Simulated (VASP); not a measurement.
Write the native input for VASP 6.6.1 that does the following.

| Quantity | Value |
| --- | --- |
| Task | single point |
| Functional | PBEsol |
| Potentials or basis | VASP PAW PBE potentials, release 64 (La, Pb_d, Sn_d, Tl_d) |
| Cutoff | 520 eV |
| k mesh | 2 × 2 × 2, shifted |
| Occupations | gaussian, width 0.05 eV |
| Spin | no spin polarisation |
| Dipole correction | no |
| Further INCAR settings | LREAL = Auto; ALGO = Normal; EDIFF = 1e-06; NBANDS = 228 |

The structure of La8Tl12Sn11Pb (a cell with a defect) lies in POSCAR:

```
La8Tl12Sn11Pb
1.0
    9.4773172388      0.0000000000      0.0000000000
    0.0000000000      9.4931536167      0.0000000000
    0.0000000000      0.0000000000      9.6201415464
La Pb Sn Tl
8 1 11 12
Direct
   -0.0012227778      0.5023343313      0.2543392512
   -0.0011471431     -0.0016459033      0.2544155077
    0.5022608569      0.5023315130      0.2544055722
    0.5022848576     -0.0016931380      0.2544166095
    0.0000435072      0.0003108890      0.7453211570
   -0.0000299496      0.5004007526      0.7452714973
    0.5011537385      0.0002447826      0.7453277396
    0.5011475886      0.5004469227      0.7452625160
    0.2505629624      0.2502948254      0.2448453002
    0.2505985388      0.7503382603      0.2543251662
    0.7505468951      0.2502952543      0.2548633601
    0.7505173575      0.7503882278      0.2402630125
    0.2505382798      0.2503793899      0.7566723413
    0.2505848885      0.7503820489      0.7469195053
    0.7505931056      0.2503072346      0.7461816547
    0.7505443923      0.7503890346      0.7606360987
    0.5276618282      0.2503892788      0.5001609962
    0.4731963941      0.7503300793      0.5004133607
   -0.0264088870      0.2503526702      0.5001295766
    0.0281204702      0.7504653751      0.5003146754
    0.5208422961      0.2503448692     -0.0003229737
    0.4812370157      0.7503323165     -0.0003608492
   -0.0196965591      0.2503613062     -0.0002758460
    0.0198939631      0.7503415822     -0.0003390409
    0.2505048140      0.4824170353      0.5010117849
    0.2505798753      0.0184757165      0.5010748751
    0.7505400855      0.5229990028      0.5001265373
    0.7506238066     -0.0223031950      0.5002233501
    0.2505955589      0.0071778327     -0.0010549447
    0.2505448915      0.4936081997     -0.0010188396
    0.7505882249     -0.0070242646     -0.0000706686
    0.7505762402      0.5077475915     -0.0001657418
```

The input as run:

INCAR

```
  PREC = Accurate
  ENCUT = 520
  EDIFF = 1E-6
  ISMEAR = 0
  SIGMA = 0.05
  LREAL = Auto
  LASPH = T
  NELM = 60
  ALGO = Normal
  ISIF = 2
  LWAVE = F
  LCHARG = F
  GGA = PS
  NBANDS = 228
  KPAR = 2
```

KPOINTS

```
Automatic mesh
0
Gamma
  2 2 2
  0.5 0.5 0.5
```

Potentials or basis: VASP PAW PBE potentials, release 64 (La, Pb_d, Sn_d, Tl_d).

Command:

```sh
$ cat potpaw_PBE.64/La/POTCAR potpaw_PBE.64/Pb_d/POTCAR potpaw_PBE.64/Sn_d/POTCAR potpaw_PBE.64/Tl_d/POTCAR > POTCAR
$ mpirun -np 4 vasp_std > vasp.out
```

It gave:

```json
{
 "Pressure": "0.5 GPa",
 "Largest force": "0.032 eV/Å"
}
```

Caveat: the PAW data sets were made with another functional, which shifts forces and pressure a little.

Wall time 14 min on 4 MPI ranks on Intel(R) Xeon(R) Platinum 8259CL CPU @ 2.50GHz (Skylake/Cascade Lake), with other jobs on the host, peak memory 0.68 GiB a rank.
